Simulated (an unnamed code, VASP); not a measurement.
## BaS in VASP and in the unnamed code

```
CELL_PARAMETERS angstrom
0.00000 3.24612 3.24612
3.24612 0.00000 3.24612
3.24612 3.24612 0.00000
ATOMIC_POSITIONS crystal
Ba 0.00000 0.00000 0.00000
S 0.50000 0.50000 0.50000
```

Change from the starting cell: volume scaled by 1.05.

Alike in both runs: task single point; functional PBE; k mesh 8 × 8 × 8; occupations fermi-dirac, width 0.02 eV; no spin polarisation.

|  | VASP | unnamed code |
| --- | --- | --- |
| version | VASP 6.6.1 | unnamed code |
| potentials or method | VASP PAW PBE potentials, release 64 (Ba_sv, S), cutoff 520 eV | all-electron LAPW, scalar-relativistic |

|  | VASP | unnamed code | unnamed code less VASP |
| --- | --- | --- | --- |
| gap on the k mesh at the Fermi level (eV) | 2.18 | 2.27 | +0.089 |
| pressure (GPa) | -0.7 | -1.2 | -0.49 |

The unnamed code ran all-electron here, and VASP with PAW potentials.

Spin-orbit coupling is off throughout.

How long it took:

|  | VASP | unnamed code |
| --- | --- | --- |
| wall time | not given | 5.8 s |
| run on | 1 core | 1 thread |
| processor | Intel Xeon Platinum 8259CL (Skylake/Cascade Lake) | Intel Xeon Platinum 8488C (Sapphire Rapids) |
| launch command | `mpirun -np 1 vasp_std > vasp.out` | `dft run input.yaml --threads 1 --pin off --max-ram 3072MiB --backend cpu --events-out ev --progress --plain --runs-dir out` |

Each run was timed once on a host shared with other jobs, which can slow it. A time includes anything else that the run computed. The unnamed code was a development build. These times show the scale of the cost.
